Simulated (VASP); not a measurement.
# KCl (Pm-3m) in VASP: G0W0 quasiparticle levels with PBE

Aim: the G0W0 quasiparticle levels of KCl with PBE.

Program: VASP 6.6.1. These are calculated values, not measurements. Logs are shortened: lines on timing, memory, paths and dates and some standing lists are left out, and cuts for length are marked.

## Step 1: The cell of the first run

It takes space group Pm-3m (No. 221, cubic). The conventional cell has a = 3.771 Å, b = 3.771 Å, c = 3.771 Å, α = 90.00°, β = 90.00°, γ = 90.00°. Within 4.3 Å of K (site symmetry m-3m) lie 8 Cl at 3.27 Å and 6 K at 3.77 Å. Within 4.3 Å of Cl (site symmetry m-3m) lie 8 K at 3.27 Å and 6 Cl at 3.77 Å.

## Step 2: G0W0 quasiparticle levels, PBE

POSCAR

```
KCl
1.0
    3.7708086018      0.0000000000      0.0000000000
    0.0000000000      3.7708086018      0.0000000000
    0.0000000000      0.0000000000      3.7708086018
K Cl
1 1
Direct
    0.0000000000      0.0000000000      0.0000000000
    0.5000000000      0.5000000000      0.5000000000
```

INCAR.step1

```
PREC = Accurate
ENCUT = 500
EDIFF = 1E-8
ISMEAR = 0
SIGMA = 0.01
LREAL = False
LASPH = True
NELM = 60
ALGO = Normal
LWAVE = True
LCHARG = False
GGA = PE
```

INCAR.step2

```
PREC = Accurate
ENCUT = 500
EDIFF = 1E-8
ISMEAR = 0
SIGMA = 0.01
LREAL = False
LASPH = True
NELM = 1
ALGO = Exact
LWAVE = True
LCHARG = False
GGA = PE
NBANDS = 231
LOPTICS = True
ISTART = 1
```

INCAR.step3

```
PREC = Accurate
ENCUT = 500
EDIFF = 1E-8
ISMEAR = 0
SIGMA = 0.01
LREAL = False
LASPH = True
ALGO = EVGW0
LWAVE = False
LCHARG = False
GGA = PE
NELMGW = 1
NBANDS = 231
ENCUTGW = 150.0
NOMEGA = 96
PRECFOCK = Fast
ISTART = 1
NBANDSGW = 16
OMEGAMAX = 20
```

KPOINTS

```
Automatic mesh
0
Gamma
  4 4 4
```

Potentials or basis: VASP PAW PBE potentials, release 64 (K_sv_GW, Cl_GW).

Started as:

```bash
$ cat potpaw_PBE.64/K_sv_GW/POTCAR potpaw_PBE.64/Cl_GW/POTCAR > POTCAR
$ cp INCAR.step1 INCAR
$ mpirun -np 1 vasp_std > vasp.out
$ cp INCAR.step2 INCAR
$ mpirun -np 1 vasp_std > vasp.out
$ cp INCAR.step3 INCAR
$ mpirun -np 1 vasp_std > vasp.out
```

OUTCAR:

```text
PREC = Accurate
   ENCUT = 500
   EDIFF = 1E-8
   ISMEAR = 0
   LREAL = False
   LASPH = True
   GGA = PE
   NELMGW = 1
   ENCUTGW = 150.0
   PRECFOCK = Fast
   ISTART = 1

 ion  position               nearest neighbor table
   1  0.000  0.000  0.000-
   2  0.500  0.500  0.500-

  LATTYP: Found a simple cubic cell.
 ALAT       =     3.7708086018

  Lattice vectors:

 A1 = (   3.7708086018,   0.0000000000,   0.0000000000)
 A2 = (   0.0000000000,   3.7708086018,   0.0000000000)
 A3 = (   0.0000000000,   0.0000000000,   3.7708086018)

Analysis of symmetry for initial positions (statically):
=====================================================================
 Subroutine PRICEL returns:
 Original cell was already a primitive cell.

 Routine SETGRP: Setting up the symmetry group for a
 simple cubic supercell.

 Subroutine GETGRP returns: Found 48 space group operations
 (whereof 48 operations were pure point group operations)
 out of a pool of 48 trial point group operations.

The static configuration has the point symmetry O_h .

Analysis of symmetry for dynamics (positions and initial velocities):
=====================================================================
 Subroutine PRICEL returns:
 Original cell was already a primitive cell.

 Routine SETGRP: Setting up the symmetry group for a
 simple cubic supercell.

 Subroutine GETGRP returns: Found 48 space group operations
 (whereof 48 operations were pure point group operations)
 out of a pool of 48 trial point group operations.

The dynamic configuration has the point symmetry O_h .

 Subroutine INISYM returns: Found 48 space group operations
 (whereof 48 operations are pure point group operations),
 and found     1 'primitive' translations

----------------------------------------------------------------------------------------

                                     Primitive cell

  volume of cell :      53.6171

  direct lattice vectors                    reciprocal lattice vectors
     3.770808602  0.000000000  0.000000000     0.265195109  0.000000000  0.000000000
     0.000000000  3.770808602  0.000000000     0.000000000  0.265195109  0.000000000
     0.000000000  0.000000000  3.770808602     0.000000000  0.000000000  0.265195109

  length of vectors
     3.770808602  3.770808602  3.770808602     0.265195109  0.265195109  0.265195109

  position of ions in fractional coordinates (direct lattice)
     0.000000000  0.000000000  0.000000000
     0.500000000  0.500000000  0.500000000

  ion indices of the primitive-cell ions
   primitive index   ion index
                 1           1
                 2           2

----------------------------------------------------------------------------------------

 KPOINTS: Automatic mesh

Automatic generation of k-mesh.
 Grid dimensions read from file:
 generate k-points for:    4    4    4

 Generating k-lattice:

  Cartesian coordinates                     Fractional coordinates (reciprocal lattice)
     0.066298777  0.000000000  0.000000000     0.250000000  0.000000000  0.000000000
     0.000000000  0.066298777  0.000000000     0.000000000  0.250000000  0.000000000
     0.000000000  0.000000000  0.066298777     0.000000000  0.000000000  0.250000000

  Length of vectors
     0.066298777  0.066298777  0.066298777

  Shift w.r.t. Gamma in fractional coordinates (k-lattice)
     0.000000000  0.000000000  0.000000000

 Subroutine IBZKPT returns following result:
 ===========================================

 Found     10 irreducible k-points:

 Following reciprocal coordinates:
            Coordinates               Weight
  0.000000  0.000000  0.000000      1.000000
  0.250000  0.000000  0.000000      6.000000
  0.500000  0.000000  0.000000      3.000000
  0.250000  0.250000  0.000000     12.000000
  0.500000  0.250000  0.000000     12.000000
  0.500000  0.500000  0.000000      3.000000
  0.250000  0.250000  0.250000      8.000000
  0.500000  0.250000  0.250000     12.000000
  0.500000  0.500000  0.250000      6.000000
  0.500000  0.500000  0.500000      1.000000
   k-points           NKPTS =     10   k-points in BZ     NKDIM =     64   number of bands    NBANDS=    231
   number of dos      NEDOS =    301   number of ions     NIONS =      2
   total plane-waves  NPLWV =  21952
   dimension x,y,z NGX =    28 NGY =   28 NGZ =   28
   dimension x,y,z NGXF=    56 NGYF=   56 NGZF=   56
   ions per type =               1   1
   NGX,Y,Z   is equivalent  to a cutoff of  12.34, 12.34, 12.34 a.u.
   NGXF,Y,Z  is equivalent  to a cutoff of  24.69, 24.69, 24.69 a.u.
 SYSTEM =  unknown system
   PREC   = accura    normal or accurate (medium, high low for compatibility)
   ISTART =      1    job   : 0-new  1-cont  2-samecut
   ICHARG =      0    charge: 1-file 2-atom 10-const
   ISPIN  =      1    spin polarized calculation?
   LNONCOLLINEAR =      F non collinear calculations
   LSORBIT =      F    spin-orbit coupling
   LASPH  =      T    aspherical Exc in radial PAW
   ENCUT  =  500.0 eV  36.75 Ry    6.06 a.u.   6.88  6.88  6.88*2*pi/ulx,y,z
   NELM   =     60;   NELMIN=  2; NELMDL=  0     # of ELM steps
   EDIFF  = 0.1E-07   stopping-criterion for ELM
   LREAL  =      F    real-space projection
   EDIFFG = 0.1E-06   stopping-criterion for IOM
   NSW    =      0    number of steps for IOM
   IBRION =     -1    ionic relax: 0-MD 1-quasi-New 2-CG
   NFREE  =      0    steps in history (QN), initial steepest desc. (CG)
   ISIF   =      0    stress and relaxation
   ISYM   =      3    0-nonsym 1-usesym 2-fastsym
   POTIM  = 0.5000    time-step for ionic-motion
   TEBEG  =    0.0;   TEEND  =   0.0 temperature during run
   PSTRESS=    0.0 pullay stress
   NELECT =      16.0000    total number of electrons
   NUPDOWN=      -1.0000    fix difference up-down
   EMIN   =  10.00;   EMAX   =-10.00  energy-range for DOS
   EFERMI =   0.00;   METHOD = LEGACY
   ISMEAR =     0;   SIGMA  =   0.01  broadening in eV -4-tet -1-fermi 0-gaus
   EFERMI_NEDOS =   21; number of points for ismear=-14 and -15
   IALGO  =     38    algorithm
   IMIX   =      4    mixing-type and parameters
     AMIX     =   0.40;   BMIX     =  1.00
     AMIX_MAG =   1.60;   BMIX_MAG =  1.00
  volume/ion in A,a.u.               =      26.81       180.91
  Fermi-wavevector in a.u.,A,eV,Ry     =   1.093991  2.067343 16.283668  1.196816
  Thomas-Fermi vector in A             =   2.230287
   LORBIT       =      0    0 simple, 1 ext, 2 COOP (PROOUT), +10 PAW based schemes
   GGA     = PE    functional components
   LHFCALC =     T    Hartree Fock is set to
   PRECFOCK=fast      Normal, Fast or Accurate (Low or Medium for compatibility)
   ENCUT4O =  -1.0   cutoff for four orbital integrals eV
   NKREDX  =     1    reduce k-point grid by
   NKREDY  =     1    reduce k-point grid by
   NKREDZ  =     1    reduce k-point grid by
   AEXX    =    1.0000 exact exchange contribution
   HFSCREEN=    0.0000 screening length (either q_TF or 0.3 A-1)
   HFSCREENC=   0.0000 screening length for correlation (either q_TF or 0.3 A-1)
   ENCUTFOCK=  -1.0 apply spherical cutoff to Coloumb kernel
   IVDW    =     0    specifies the selected vdW correction
   LEPSILON=     F    determine dielectric tensor
   LRPA    =     F    only Hartree local field effects (RPA)
   LRPAFORCE           =     F    calculate RPA forces
   ENCUTGW             = 150.0    cutoff for response function in eV
   ENCUTGWSOFT         = 120.0    soft cutoff for Coulomb kernel in GW response function in eV
   ENCUTLF             =  -1.0    cutoff for local field effects
   NELMGW              =     1    number of iterations in solving QP/BSE equation
   NELMHF              =     1    number of iterations in the inner HF iteration
   NKREDLFX            =     1    NKREDLFY  =   1   NKREDLFZ  =   1
 non-spin polarized calculation
 Gauss-broadening in eV      SIGMA  =   0.01
  energy-cutoff  :      500.00
  volume of cell :       53.62
 maximum number of plane-waves:      1406
 NGX is ok and might be reduce to    28
  NGX = 16; NGY = 16; NGZ = 16
   NGX = 13   NGY = 13   NGZ = 13
 maximum number of plane-waves:       251

 QP shifts <psi_nk| G(iteration)W_0 |psi_nk>: iteration 1
 for sc-GW calculations column KS-energies equals QP-energies in previous step
 and V_xc(KS)=  KS-energies - (<T + V_ion + V_H > + <T+V_H+V_ion>^1  + <V_x>^1)

 k-point   1 :       0.0000    0.0000    0.0000
  band No.  KS-energies  QP-energies   sigma(KS)   V_xc(KS)     V^pw_x(r,r')   Z            occupation Imag(sigma)

      1     -27.1292     -28.8964     -21.3763     -18.4835     -30.7110       0.6109       2.0000       0.3924
      2     -11.8328     -13.2649     -17.1311     -15.0601     -24.2786       0.6915       2.0000       1.1213
      3     -10.5046     -13.6031     -21.7214     -17.9024     -24.7447       0.8113       2.0000       0.0586
      4     -10.5046     -13.6031     -21.7214     -17.9024     -24.7447       0.8113       2.0000       0.0586
      5     -10.5046     -13.6031     -21.7214     -17.9024     -24.7447       0.8113       2.0000       0.0586
      6       0.6257      -1.3035     -16.7326     -14.3105     -18.6807       0.7965       2.0000       0.0340
[... 8 lines left out ...]
     15      14.4318      16.6424      -9.2170     -11.9322      -5.2177       0.8142       0.0000      -0.0657
     16      14.4318      16.6424      -9.2170     -11.9322      -5.2177       0.8142       0.0000      -0.0657

 k-point   2 :       0.2500    0.0000    0.0000
  band No.  KS-energies  QP-energies   sigma(KS)   V_xc(KS)     V^pw_x(r,r')   Z            occupation Imag(sigma)

      1     -27.1172     -28.8802     -21.3896     -18.5002     -30.7246       0.6102       2.0000       0.3863
      2     -11.9260     -13.5573     -17.5007     -15.1797     -24.2021       0.7028       2.0000       0.9898
      3     -10.4861     -13.5814     -21.7524     -17.9365     -24.7701       0.8111       2.0000       0.0558
      4     -10.4861     -13.5814     -21.7524     -17.9365     -24.7701       0.8111       2.0000       0.0558
      5     -10.4307     -13.2948     -21.2971     -17.7252     -24.7427       0.8018       2.0000       0.1629
      6      -0.3286      -2.3442     -15.5828     -13.0167     -17.5892       0.7855       2.0000       0.0394
[... 8 lines left out ...]
     15      12.6719      14.2299      -7.8929      -9.7746      -4.1594       0.8280       0.0000      -0.0643
     16      14.5699      15.9964      -8.5086     -10.2832      -4.3962       0.8039       0.0000      -0.0969

 k-point   3 :       0.5000    0.0000    0.0000
  band No.  KS-energies  QP-energies   sigma(KS)   V_xc(KS)     V^pw_x(r,r')   Z            occupation Imag(sigma)

      1     -27.1053     -28.8659     -21.4033     -18.5172     -30.7385       0.6101       2.0000       0.3799
      2     -12.0227     -13.7454     -17.7798     -15.2473     -24.1121       0.6802       2.0000       0.8689
      3     -10.4675     -13.5675     -21.7844     -17.9711     -24.7957       0.8130       2.0000       0.0530
      4     -10.4675     -13.5675     -21.7844     -17.9711     -24.7957       0.8130       2.0000       0.0530
      5     -10.3445     -13.0027     -20.9906     -17.6273     -24.7790       0.7904       2.0000       0.2447
      6      -1.0612      -3.1846     -15.0106     -12.3058     -17.1551       0.7850       2.0000       0.0488
[... 114 lines left out ...]
      1     -27.0727     -28.8465     -21.4489     -18.5603     -30.7738       0.6141       2.0000       0.3858
      2     -11.4557     -13.0216     -17.5290     -15.4534     -24.5284       0.7545       2.0000       1.0995
      3     -10.7338     -13.8428     -21.3860     -17.5338     -24.4251       0.8071       2.0000       0.0652
      4     -10.7338     -13.8428     -21.3860     -17.5338     -24.4251       0.8071       2.0000       0.0652
      5     -10.5723     -13.6799     -21.6330     -17.8050     -24.6485       0.8118       2.0000       0.0548
      6      -0.5162      -2.5796     -15.7771     -13.1486     -17.8979       0.7850       2.0000       0.0430
[... 8 lines left out ...]
     15      13.0991      16.3670     -10.4648     -14.4592      -6.5112       0.8181       0.0000      -0.0834
     16      13.3510      16.1791      -9.9118     -13.3685      -5.9384       0.8181       0.0000      -0.0815

 k-point  10 :       0.5000    0.5000    0.5000
  band No.  KS-energies  QP-energies   sigma(KS)   V_xc(KS)     V^pw_x(r,r')   Z            occupation Imag(sigma)

      1     -27.0623     -28.8381     -21.4642     -18.5741     -30.7853       0.6145       2.0000       0.3869
      2     -11.3737     -13.0363     -17.6210     -15.5452     -24.5888       0.8010       2.0000       1.1131
      3     -10.7008     -13.8059     -21.4514     -17.6058     -24.4741       0.8075       2.0000       0.0562
      4     -10.7008     -13.8059     -21.4514     -17.6058     -24.4741       0.8075       2.0000       0.0562
      5     -10.7008     -13.8059     -21.4514     -17.6058     -24.4741       0.8075       2.0000       0.0562
      6      -0.5992      -2.6615     -15.5583     -12.9255     -17.6780       0.7833       2.0000       0.0439
[... 8 lines left out ...]
     15      13.1530      16.4461     -10.5206     -14.5511      -6.5578       0.8171       0.0000      -0.0843
     16      13.1530      16.4461     -10.5206     -14.5511      -6.5578       0.8171       0.0000      -0.0843
```

It took 3 min on 1 thread of Intel Xeon 6975P-C (Granite Rapids), shared host; peak memory 0.7 GiB.

Results:

```
Quasiparticle gap                                   : 7.66 eV
Least direct quasiparticle gap                      : 7.91 eV
Band gap of the starting levels on the mesh         : 5.03 eV
Least direct gap of the starting levels on the mesh : 5.24 eV
```

Caveat: the k points lie up to 0.42 Å⁻¹ apart; bands, screening cutoff and mesh are small and nothing is extrapolated, so the quasiparticle values aren't converged.
